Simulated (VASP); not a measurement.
Input of a VASP 6.6.1 run:

The input INCAR:

```
  PREC = Accurate
  ENCUT = 520
  EDIFF = 1E-6
  ISMEAR = 0
  SIGMA = 0.05
  LREAL = F
  LASPH = T
  NELM = 100
  ALGO = Normal
  ISIF = 2
  LWAVE = F
  LCHARG = T
  GGA = PS
  LELF = T
  LVHAR = T
  NBANDS = 19
```

Contents of KPOINTS:

```
regular mesh
0
Gamma
  4 4 4
```

Contents of POSCAR:

```
RaBr2
1.0
    2.5920158262      1.4965010350      7.8366400563
   -2.5920158262      1.4965010350      7.8366400563
    0.0000000000     -2.9930020700      7.8366400563
Ra Br
1 2
Direct
    0.0000000000      0.0000000000      0.0000000000
    0.2520000000      0.2520000000      0.2520000000
    0.7480000000      0.7480000000      0.7480000000
```

Potentials or basis: VASP PAW PBE potentials, release 64 (Ra_sv, Br).

Launch:

```sh
$ cat potpaw_PBE.64/Ra_sv/POTCAR potpaw_PBE.64/Br/POTCAR > POTCAR
$ mpirun -np 1 vasp_std > vasp.out
```

Question: Predict the band gap on the k mesh.

Answer: 3.86 eV.

Question: Predict the pressure.

Answer: -2.8 GPa.

Forces in eV/Å, atoms in the order of the input:
```
Ra   0.000  0.000  0.000
Br   0.000  0.000  0.883
Br   0.000  0.000 -0.883
```

Caveat: the PAW data sets were made with another functional, which shifts forces and pressure a little; spin-orbit coupling is left out, which moves the levels of the heavy elements. A k mesh can miss the band edges.

Run time: the PBEsol single point behind this (3 atoms in its input) took 85 s of wall time on one MPI rank of Intel Xeon 6975P-C (Granite Rapids). The host was shared with other jobs, which can slow a run.
